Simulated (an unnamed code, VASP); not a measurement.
One calculation of PbS2, two programs

```
CELL_PARAMETERS angstrom
0.00000 3.39102 3.39102
3.39102 0.00000 3.39102
3.39102 3.39102 0.00000
ATOMIC_POSITIONS crystal
Pb 0.00000 0.00000 0.00000
S 0.25000 0.25000 0.25000
S 0.75000 0.75000 0.75000
```

Alike in both runs: task single point; functional PBE; k mesh 10 × 10 × 10; occupations gaussian, width 0.05 eV; no spin polarisation.

```csv
,VASP,unnamed code
version,VASP 6.6.1,unnamed code
potentials or method,"VASP PAW PBE potentials, release 64 (Pb_d, S)","scalar-relativistic, plane waves, PAW"
plane-wave cutoff (eV),500,420
valence electrons in the cell,26,26
```

|  | VASP | unnamed code | unnamed code less VASP |
| --- | --- | --- | --- |
| pressure (GPa) | 0.0 | 0.0 | +0.04 |

Spin-orbit coupling is off throughout.

Run times:

|  | VASP | unnamed code |
| --- | --- | --- |
| wall time | not given | 1.3 s |
| run on | 1 core | 2 threads |
| processor | Intel Xeon 8259CL | Intel Xeon Platinum 8488C (Sapphire Rapids) |
| launch command | `mpirun -np 1 vasp_std > vasp.out` | `dft run input.yaml --threads 2 --pin off --max-ram 2662MiB --backend cpu --events-out ev --progress --plain --runs-dir out` |

Each run was timed once on a host shared with other jobs, which can slow it. A time includes anything else that the run computed. The unnamed code was a development build. These times show the scale of the cost.
